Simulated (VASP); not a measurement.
Runs of VASP 6.6.1 on Ta. The structure is that of space group Pm-3m (No. 221), or close to it. The cells are those of the table. 

| task | spin | cell | k mesh | cutoff (eV) | gap on the mesh (eV) | pressure (GPa) |
| --- | --- | --- | --- | --- | --- | --- |
| electric field gradients | off | a = 2.704 Å, 1 atom | 13 × 13 × 13 | 400 | none | 6.5 |
| electric field gradients | off | a = 2.741 Å, 1 atom | 13 × 13 × 13 | 400 | none | (b) |
| electric field gradients | off | a = 2.760 Å, 1 atom | 13 × 13 × 13 | 400 | none | -2.7 |
| electric field gradients | off | a = 2.778 Å, 1 atom | 13 × 13 × 13 | 400 | none | -5.2 |
| single point | off | a = 2.723 Å, 1 atom | 13 × 13 × 13 | 520 | none | 3.1 |
| single point | off | a = 2.704 Å, 1 atom | 13 × 13 × 13 | 520 | none | 6.5 |
| electric field gradients | collinear, zero start | a = 2.760 Å, 1 atom | 13 × 13 × 13, shifted | 400 | none | (a) |

Alike in all rows: level PBE; potentials or basis VASP PAW PBE potentials, release 64 (Ta_pv); smearing fermi-dirac 0.03 eV.

**Question.** Estimate the missing entries.

**Answer.** (a) -1.8; (b) 0.1.

Caveats: spin-orbit coupling is left out, which moves the levels of the heavy elements.

A k mesh can miss the band edges, and the runs leave out spin-orbit coupling on Ta.

A gap of «none» marks levels without a gap at the run's occupations.

Time and hardware: 6 timed runs behind this took 7.2 to 21 s of wall time each (median 13 s), on one MPI rank of AMD EPYC 7R13 or Intel Xeon Platinum 8375C (Ice Lake). Launch command: `mpirun -np 1 vasp_std > vasp.out`. The hosts were shared with other jobs.
